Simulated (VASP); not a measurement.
Here is a VASP 6.6.1 calculation.

The input INCAR:

```
ALGO = Normal
EDIFF = 1E-6
ENCUT = 500
GGA = PE
GGA_COMPAT = F
ISIF = 2
ISMEAR = 0
LASPH = T
LCHARG = F
LREAL = F
LWAVE = F
NBANDS = 16
NELM = 120
PREC = Accurate
SIGMA = 0.02
```

Contents of KPOINTS:

```
k-points
0
Gamma
  9 9 9
```

The input POSCAR:

```
ZnS
1.0
    3.8679403874      0.0000000000      0.0000000000
   -1.9339701937      3.3497346358      0.0000000000
    0.0000000000      2.2331564239      3.1347821807
Zn S
1 1
Direct
    0.0003200946      0.0006401892     -0.0009602838
    0.7496799054      0.4993598108      0.7509602838
```

Potentials or basis: VASP PAW PBE potentials, release 64 (Zn, S).

Command:

```sh
$ cat potpaw_PBE.64/Zn/POTCAR potpaw_PBE.64/S/POTCAR > POTCAR
$ mpirun -np 1 vasp_std > vasp.out
```

Question: What does it give for the band gap on the k mesh?

Answer: 1.96 eV.

Question: What does it give for the largest force?

Answer: 0.010 eV/Å.

Forces in eV/Å, atoms in the order of the input:
```
Zn   0.000  0.000 -0.010
S    0.000  0.000  0.010
```

Time and hardware: the PBE single point behind this (2 atoms in its input) took 34 s of wall time on one MPI rank of Intel Xeon 8481C. The host was shared, so the time is rough.
